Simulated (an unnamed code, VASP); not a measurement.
## Two plane-wave programs on Sb

```
CELL_PARAMETERS angstrom
-1.85475 1.85475 1.85475
1.85475 -1.85475 1.85475
1.85475 1.85475 -1.85475
ATOMIC_POSITIONS crystal
Sb 0.00000 0.00000 0.00000
```

Alike in both runs: functional LDA; k mesh 12 × 12 × 12; occupations fermi-dirac, width 0.1 eV; no spin polarisation.

The unnamed code relaxed the structure, and its values are those at the end. VASP's run is a single point on that final structure, the one shown.

|  | VASP | unnamed code |
| --- | --- | --- |
| version | VASP 6.6.1 | unnamed code |
| potentials or method | VASP PAW LDA potentials, release 64 (Sb), cutoff 520 eV | plane waves (420 eV) with PAW, scalar-relativistic |
| valence electrons in the cell | 5 | 15 |

The unnamed code gave:

| Property | Result |
| --- | --- |
| pressure (GPa) | 0.0 |

Problem. Estimate VASP's values.

Solution. Pressure (GPa): 0.1.

LDA's correlation is that of Perdew and Zunger in VASP and of Perdew and Wang (1992) in the unnamed code. VASP's potentials hold 5 valence electrons a cell and the unnamed code's 15, so a difference there can come from the potentials and not from the codes.

Spin-orbit coupling is off throughout.

Time and hardware:

|  | unnamed code | VASP |
| --- | --- | --- |
| wall time | 3.2 s | not given |
| run on | 2 threads | 1 core |
| processor | Arm Neoverse V1 | Intel Xeon 6975P-C (Granite Rapids) |
| launch command | `dft run input.yaml --threads 2 --pin off --max-ram 5120MiB --backend cpu --events-out ev --progress --plain --runs-dir out` | `mpirun -np 1 vasp_std > vasp.out` |

Each time is that of a single run on a host shared with other jobs, which can slow it. The unnamed code's time covers its whole relaxation, of 5 steps. The unnamed code was a development build. These times show the scale of the cost.
